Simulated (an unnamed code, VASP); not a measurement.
SrB3Pt in VASP and in the unnamed code

```
CELL_PARAMETERS angstrom
3.95104 0.00000 0.00000
0.00000 3.95104 0.00000
0.00000 0.00000 3.95104
ATOMIC_POSITIONS crystal
Sr 0.00000 0.00000 0.00000
B 0.00000 0.50000 0.50000
B 0.50000 0.00000 0.50000
B 0.50000 0.50000 0.00000
Pt 0.50000 0.50000 0.50000
```

Change from the starting cell: species swapped into the KCdF3 type (Pm-3m, No. 221).

Alike in both runs: task relaxation of cell and atoms; functional PBE; k mesh 4 × 4 × 4; occupations gaussian, width 0.1 eV; no spin polarisation.

```csv
,VASP,unnamed code
version,VASP 6.6.1,unnamed code
potentials or method,"VASP PAW PBE potentials, release 64 (Sr_sv, B, Pt), cutoff 600 eV","scalar-relativistic, plane waves, PAW"
valence electrons in the cell,29,37
```

The unnamed code gave:

```
gap on the k mesh at the Fermi level, each at its own relaxed structure (eV) : none
relaxed volume (Å³/atom)                                                     : 15.08
relaxed cell length with the largest relative difference (Å)                 : 4.224
```

Task: Estimate VASP's values.

Result: gap on the k mesh at the Fermi level, each at its own relaxed structure (eV): none; relaxed volume (Å³/atom): 15.12; relaxed cell length with the largest relative difference (Å): 4.228.

A gap of «none» marks a metal or a gap that the smearing closes. VASP's potentials hold 29 valence electrons a cell and the unnamed code's 37, so a difference there can come from the potentials and not from the codes.

The k mesh is coarse, so the values compare programs but aren't converged. Spin-orbit coupling is off throughout. Noted on VASP's run: the volume moved by over 15 %.

Cost of the runs:

|  | VASP | unnamed code |
| --- | --- | --- |
| wall time | not given | 5.4 s |
| run on | 1 core | 1 thread |
| processor | AMD EPYC 7R43 (Zen 3) | Intel Xeon Platinum 8375C (Ice Lake) |
| launch command | `mpirun -np 1 vasp_std > vasp.out` | `dft run input.yaml --threads 1 --pin off --max-ram 2048MiB --backend cpu --events-out ev --progress --plain --runs-dir out` |

Each run was timed once on a shared host, so it is rough. The unnamed code's time covers its whole relaxation, of 5 steps. The unnamed code was a development build. These times show the scale of the cost.
